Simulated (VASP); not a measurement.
# ZrB2 (P6/mmm) in VASP: notebook, part 2 of 2

VASP 6.6.1.

**5. Single point, PBEsol+D3(BJ)**

File INCAR:

```
SYSTEM = ZrB2
ALGO = Normal
EDIFF = 1E-6
ENCUT = 520
GGA = PS
ISIF = 2
ISMEAR = 0
IVDW = 12
LASPH = .True.
LCHARG = .False.
LREAL = .False.
LWAVE = .False.
NBANDS = 16
NELM = 60
PREC = Accurate
SIGMA = 0.05
```

File KPOINTS:

```
k-points
0
Gamma
  8 8 8
  0 0 0
```

File POSCAR:

```
ZrB2
1.0
    3.1674521499      0.0000000000      0.0000000000
   -1.5837260749      2.7430940271      0.0000000000
    0.0000000000      0.0000000000      3.5145631018
Zr B
1 2
Direct
    0.0000000000      0.0000000000      0.0000000000
    0.3333333333      0.6666666667      0.5000000000
    0.6666666667      0.3333333333      0.5000000000
```

Potentials or basis: VASP PAW PBE potentials, release 64 (Zr_sv, B).

The run is started by

```
$ cat potpaw_PBE.64/Zr_sv/POTCAR potpaw_PBE.64/B/POTCAR > POTCAR
$ mpirun -np 1 vasp_std > vasp.out
```

OUTCAR:

```text
SYSTEM = ZrB2
   EDIFF = 1E-6
   ENCUT = 520
   GGA = PS
   ISIF = 2
   ISMEAR = 0
   IVDW = 12
   LASPH = .True.
   LREAL = .False.
   NELM = 60
   PREC = Accurate
 IVDW          = 12

 ion  position               nearest neighbor table
   1  0.000  0.000  0.000-   2 2.54   3 2.54   2 2.54   3 2.54   2 2.54   2 2.54   3 2.54   3 2.54
                             3 2.54   3 2.54   2 2.54   2 2.54
   2  0.333  0.667  0.500-   3 1.83   3 1.83   3 1.83   1 2.54   1 2.54   1 2.54   1 2.54   1 2.54
                             1 2.54
   3  0.667  0.333  0.500-   2 1.83   2 1.83   2 1.83   1 2.54   1 2.54   1 2.54   1 2.54   1 2.54
                             1 2.54

  LATTYP: Found a hexagonal cell.
 ALAT       =     3.1674521499
 C/A-ratio  =     1.1095868021

  Lattice vectors:

 A1 = (   3.1674521499,   0.0000000000,   0.0000000000)
 A2 = (  -1.5837260749,   2.7430940271,   0.0000000000)
 A3 = (   0.0000000000,   0.0000000000,   3.5145631018)

Analysis of symmetry for initial positions (statically):
=====================================================================
 Subroutine PRICEL returns:
 Original cell was already a primitive cell.

 Routine SETGRP: Setting up the symmetry group for a
 hexagonal supercell.

 Subroutine GETGRP returns: Found 24 space group operations
 (whereof 24 operations were pure point group operations)
 out of a pool of 24 trial point group operations.

The static configuration has the point symmetry D_6h.

Analysis of symmetry for dynamics (positions and initial velocities):
=====================================================================
 Subroutine PRICEL returns:
 Original cell was already a primitive cell.

 Routine SETGRP: Setting up the symmetry group for a
 hexagonal supercell.

 Subroutine GETGRP returns: Found 24 space group operations
 (whereof 24 operations were pure point group operations)
 out of a pool of 24 trial point group operations.

The dynamic configuration has the point symmetry D_6h.

 Subroutine INISYM returns: Found 24 space group operations
 (whereof 24 operations are pure point group operations),
 and found     1 'primitive' translations

----------------------------------------------------------------------------------------

                                     Primitive cell

  volume of cell :      30.5367

  direct lattice vectors                    reciprocal lattice vectors
     3.167452150  0.000000000  0.000000000     0.315711162  0.182275925  0.000000000
    -1.583726075  2.743094027  0.000000000     0.000000000  0.364551849  0.000000000
     0.000000000  0.000000000  3.514563102     0.000000000  0.000000000  0.284530387

  length of vectors
     3.167452150  3.167452150  3.514563102     0.364551849  0.364551849  0.284530387

  position of ions in fractional coordinates (direct lattice)
     0.000000000  0.000000000  0.000000000
     0.333333333  0.666666667  0.500000000
     0.666666667  0.333333333  0.500000000

  ion indices of the primitive-cell ions
   primitive index   ion index
                 1           1
                 2           2
                 3           3

[... 27 lines left out ...]
            Coordinates               Weight
  0.000000  0.000000  0.000000      1.000000
  0.125000  0.000000  0.000000      6.000000
  0.250000  0.000000  0.000000      6.000000
  0.375000  0.000000  0.000000      6.000000
  0.500000  0.000000  0.000000      3.000000
  0.125000  0.125000  0.000000      6.000000
[... 16 lines left out ...]
  0.250000  0.000000  0.250000     12.000000
  0.375000  0.000000  0.250000     12.000000
 [... further k-points ...]
   k-points           NKPTS =     50   k-points in BZ     NKDIM =     50   number of bands    NBANDS=     16
   number of dos      NEDOS =    301   number of ions     NIONS =      3
   total plane-waves  NPLWV =  16128
   dimension x,y,z NGX =    24 NGY =   24 NGZ =   28
   dimension x,y,z NGXF=    48 NGYF=   48 NGZF=   56
   ions per type =               1   2
   NGX,Y,Z   is equivalent  to a cutoff of  12.60, 12.60, 13.24 a.u.
   NGXF,Y,Z  is equivalent  to a cutoff of  25.19, 25.19, 26.49 a.u.
 SYSTEM =  ZrB2
   PREC   = accura    normal or accurate (medium, high low for compatibility)
   ISTART =      0    job   : 0-new  1-cont  2-samecut
   ICHARG =      2    charge: 1-file 2-atom 10-const
   ISPIN  =      1    spin polarized calculation?
   LNONCOLLINEAR =      F non collinear calculations
   LSORBIT =      F    spin-orbit coupling
   LASPH  =      T    aspherical Exc in radial PAW
   ENCUT  =  520.0 eV  38.22 Ry    6.18 a.u.   5.89  5.89  6.53*2*pi/ulx,y,z
   NELM   =     60;   NELMIN=  2; NELMDL= -5     # of ELM steps
   EDIFF  = 0.1E-05   stopping-criterion for ELM
   LREAL  =      F    real-space projection
   EDIFFG = 0.1E-04   stopping-criterion for IOM
   NSW    =      0    number of steps for IOM
   IBRION =     -1    ionic relax: 0-MD 1-quasi-New 2-CG
   NFREE  =      0    steps in history (QN), initial steepest desc. (CG)
   ISIF   =      2    stress and relaxation
   ISYM   =      2    0-nonsym 1-usesym 2-fastsym
   POTIM  = 0.5000    time-step for ionic-motion
   TEBEG  =    0.0;   TEEND  =   0.0 temperature during run
   PSTRESS=    0.0 pullay stress
   NELECT =      18.0000    total number of electrons
   NUPDOWN=      -1.0000    fix difference up-down
   EMIN   =  10.00;   EMAX   =-10.00  energy-range for DOS
   EFERMI =   0.00;   METHOD = LEGACY
   ISMEAR =     0;   SIGMA  =   0.05  broadening in eV -4-tet -1-fermi 0-gaus
   EFERMI_NEDOS =   21; number of points for ismear=-14 and -15
   IALGO  =     38    algorithm
   IMIX   =      4    mixing-type and parameters
     AMIX     =   0.40;   BMIX     =  1.00
     AMIX_MAG =   1.60;   BMIX_MAG =  1.00
  volume/ion in A,a.u.               =      10.18        68.69
  Fermi-wavevector in a.u.,A,eV,Ry     =   1.372645  2.593923 25.635483  1.884155
  Thomas-Fermi vector in A             =   2.498234
   LORBIT       =      0    0 simple, 1 ext, 2 COOP (PROOUT), +10 PAW based schemes
   GGA     = PS    functional components
   LHFCALC =     F    Hartree Fock is set to
   AEXX    =    0.0000 exact exchange contribution
   IVDW    =    12    specifies the selected vdW correction
   LEPSILON=     F    determine dielectric tensor
   LRPA    =     F    only Hartree local field effects (RPA)
 non-spin polarized calculation
 Gauss-broadening in eV      SIGMA  =   0.05
  energy-cutoff  :      520.00
  volume of cell :       30.54
 maximum number of plane-waves:       840
 NGX is ok and might be reduce to    24
   NGX = 11   NGY = 11   NGZ = 13

 number of electron      18.0000000 magnetization

 Free energy of the ion-electron system (eV)
  ---------------------------------------------------
  ext. energy  EPLUGINS =         0.00000000
  ---------------------------------------------------
  free energy    TOTEN  =       -26.39853438 eV

  energy without entropy =      -26.39787664  energy(sigma->0) =      -26.39820551

 E-fermi :  10.4332     XC(G=0): -12.5705

 val. band max:       10.3312302684   @ k =   0.1250   0.0000   0.3750
 cond. band min:      10.4404224397   @ k =   0.1250   0.1250   0.2500
 fundamental gap:      0.1091921712
 Fermi energy:        10.4331611783

 k-point     1 :       0.0000    0.0000    0.0000
  band No.  band energies     occupation
      1     -37.9653      2.00000
      2     -16.2006      2.00000
      3     -15.6246      2.00000
      4     -15.6246      2.00000
      5      -2.2229      2.00000
      6       7.8374      2.00000
[... 433 lines left out ...]
      3     -16.2134      2.00000
      4     -15.7929      2.00000
      5       0.4255      2.00000
      6       3.4132      2.00000
[... 8 lines left out ...]
     15      18.7960      0.00000
     16      22.1319      0.00000

 [... further k-points ...]

------------------------ aborting loop because EDIFF is reached ----------------------------------------

 Edisp (eV)   -1.10119

 E8    (eV) :    -0.7381

  FORCE on cell =-STRESS in cart. coord.  units (eV):
  Direction    XX          YY          ZZ          XY          YZ          ZX
  --------------------------------------------------------------------------------------
  -------------------------------------------------------------------------------------
  Total      -1.54729    -1.54729    -1.54807    -0.00000    -0.00000     0.00000
  in kB     -81.18190   -81.18190   -81.22292    -0.00000    -0.00000     0.00000
  external pressure =      -81.20 kB  Pullay stress =        0.00 kB

 VOLUME and BASIS-vectors are now :
 -----------------------------------------------------------------------------
  energy-cutoff  :      520.00
  volume of cell :       30.54
      direct lattice vectors                 reciprocal lattice vectors
     3.167452150  0.000000000  0.000000000     0.315711162  0.182275925  0.000000000
    -1.583726075  2.743094027  0.000000000     0.000000000  0.364551849  0.000000000
     0.000000000  0.000000000  3.514563102     0.000000000  0.000000000  0.284530387

 POSITION                                       TOTAL-FORCE (eV/Angst)
 -----------------------------------------------------------------------------------
      0.00000      0.00000      0.00000         0.000000     -0.000000      0.000000
     -0.00000      1.82873      1.75728        -0.000000      0.000000      0.000000
      1.58373      0.91436      1.75728         0.000000     -0.000000      0.000000
 -----------------------------------------------------------------------------------
    total drift:                               -0.000000      0.000000      0.000000

  FREE ENERGIE OF THE ION-ELECTRON SYSTEM (eV)
  ---------------------------------------------------
  free  energy   TOTEN  =       -27.4997205809 eV

  energy  without entropy=      -27.4990628433  energy(sigma->0) =      -27.49939171
```

OSZICAR:

```text
N       E                     dE             d eps       ncg     rms          rms(c)
DAV:   1     0.100831518606E+03    0.10083E+03   -0.97345E+03  1600   0.113E+03
DAV:   2    -0.248077568378E+02   -0.12564E+03   -0.12121E+03  2136   0.293E+02
DAV:   3    -0.289009845293E+02   -0.40932E+01   -0.40803E+01  2528   0.441E+01
DAV:   4    -0.289475394982E+02   -0.46555E-01   -0.46546E-01  1896   0.451E+00
DAV:   5    -0.289483990203E+02   -0.85952E-03   -0.85951E-03  2472   0.427E-01    0.226E+01
DAV:   6    -0.264542957343E+02    0.24941E+01   -0.54346E+00  2040   0.157E+01    0.933E+00
DAV:   7    -0.264024664005E+02    0.51829E-01   -0.56516E-01  2184   0.476E+00    0.338E+00
DAV:   8    -0.264014063560E+02    0.10600E-02   -0.83864E-02  1920   0.230E+00    0.394E-01
DAV:   9    -0.263987863800E+02    0.26200E-02   -0.14168E-02  1936   0.883E-01    0.190E-01
DAV:  10    -0.263985295093E+02    0.25687E-03   -0.13375E-03  1936   0.337E-01    0.323E-02
DAV:  11    -0.263985362152E+02   -0.67058E-05   -0.47492E-05  2104   0.642E-02    0.996E-03
DAV:  12    -0.263985345518E+02    0.16634E-05   -0.22626E-06  1688   0.135E-02    0.576E-03
DAV:  13    -0.263985343810E+02    0.17080E-06   -0.26526E-07   952   0.478E-03
   1 F= -.27499721E+02 E0= -.27499392E+02  d E =-.657738E-03
```

It took 20 s on 1 thread of Intel Xeon 8259CL, shared host; peak memory 0.17 GiB.

What came out:

| Item | Value |
| --- | --- |
| Free energy | -27.4997 eV |
| Pressure | -8.1 GPa |
| Band gap on the k mesh | zero (band 9 reaches 11.03 eV, above the bottom of band 10 at 10.44 eV) |
| Dispersion energy per atom | -0.367 eV |

Levels at points of the mesh, in eV from the Fermi level:
```
           k point  band 7  band 8  band 9  band 10  band 11  band 12
(0.00, 0.00, 0.00)   -2.60   -2.55   -2.21     3.49     3.49     4.34
(0.50, 0.00, 0.00)   -3.83   -2.99   -2.66     2.35     2.39     5.04
(0.00, 0.00, 0.50)   -0.89   -0.89    0.34     0.34     0.85     0.85
(0.50, 0.00, 0.50)   -4.59   -4.09   -1.90     3.89     4.17     5.43
```

Caveat: the PAW data sets were made with another functional, which shifts forces and pressure a little; pairwise dispersion overbinds metals, which lowers pressure and volume.

**6. Single point, PBEsol+D3(BJ) (volume scaled by 1.04)**

File INCAR:

```
  PREC = Accurate
  ENCUT = 520
  EDIFF = 1E-7
  ISMEAR = 0
  SIGMA = 0.05
  LREAL = False
  LASPH = True
  NELM = 100
  ALGO = Normal
  ISIF = 2
  LWAVE = False
  LCHARG = True
  GGA = PS
  IVDW = 12
  LELF = True
  LVHAR = True
  NBANDS = 16
```

File KPOINTS:

```
Automatic mesh
0
Gamma
  8 8 8
```

File POSCAR:

```
ZrB2
1.0
    3.1719027259      0.0000000000      0.0000000000
   -1.5859513630      2.7469483390      0.0000000000
    0.0000000000      0.0000000000      3.5203599645
Zr B
1 2
Direct
    0.0000000000      0.0000000000      0.0000000000
    0.3333333333      0.6666666667      0.5000000000
    0.6666666667      0.3333333333      0.5000000000
```

Potentials or basis: VASP PAW PBE potentials, release 64 (Zr_sv, B).

The run is started by

```
$ cat potpaw_PBE.64/Zr_sv/POTCAR potpaw_PBE.64/B/POTCAR > POTCAR
$ mpirun -np 1 vasp_std > vasp.out
```

It took 29 s on 1 thread of Intel Xeon 8259CL, shared host; peak memory 0.17 GiB.

The run converged. Its results:

```
Free energy                : -27.4925 eV
Pressure                   : -9.1 GPa
Band gap on the k mesh     : zero (band 9 reaches 10.97 eV, above the bottom of band 10 at 10.39 eV)
Dispersion energy per atom : -0.365 eV
```

Levels at points of the mesh, in eV from the Fermi level:
| k point | band 5 | band 6 | band 7 | band 8 | band 9 | band 10 | band 11 | band 12 | band 13 | band 14 |
| --- | --- | --- | --- | --- | --- | --- | --- | --- | --- | --- |
| (0.00, 0.00, 0.00) | -12.64 | -2.59 | -2.59 | -2.54 | -2.22 | 3.47 | 3.47 | 4.32 | 4.32 | 4.94 |
| (0.50, 0.00, 0.00) | -8.90 | -8.39 | -3.81 | -2.98 | -2.65 | 2.34 | 2.38 | 5.01 | 5.11 | 6.60 |
| (0.00, 0.00, 0.50) | -10.55 | -6.90 | -0.89 | -0.89 | 0.34 | 0.34 | 0.85 | 0.85 | 1.97 | 5.10 |
| (0.50, 0.00, 0.50) | -9.84 | -6.88 | -4.57 | -4.08 | -1.91 | 3.86 | 4.15 | 5.40 | 6.42 | 6.62 |

Caveat: the PAW data sets were made with another functional, which shifts forces and pressure a little; pairwise dispersion overbinds metals, which lowers pressure and volume.

**7. Summary**

| level | cell | gap on the mesh (eV) | pressure (GPa) |
| --- | --- | --- | --- |
| revPBE | a = 3.165, b = 3.165, c = 3.520 Å, angles 90.0, 90.0, 120.0°, 3 atoms | none | 5.2 |
| revPBE | a = 3.185, b = 3.185, c = 3.550 Å, angles 90.0, 90.0, 120.0°, 3 atoms | none | 0.1 |
| revPBE | a = 3.165, b = 3.165, c = 3.523 Å, angles 90.0, 90.0, 120.0°, 3 atoms | none | 4.9 |
| PBEsol+D3(BJ) | a = 3.167, b = 3.167, c = 3.515 Å, angles 90.0, 90.0, 120.0°, 3 atoms | none | -8.1 |
| PBEsol+D3(BJ) | a = 3.172, b = 3.172, c = 3.520 Å, angles 90.0, 90.0, 120.0°, 3 atoms | none | -9.1 |

Alike in all rows: task single point; potentials or basis VASP PAW PBE potentials, release 64 (Zr_sv, B); no spin polarisation; k mesh 8 × 8 × 8; cutoff (eV) 520; smearing gaussian 0.05 eV.

Caveats: the PAW data sets were made with another functional, which shifts forces and pressure a little; pairwise dispersion overbinds metals, which lowers pressure and volume (some runs).

Absolute energies hang on the potentials; compare differences alone.
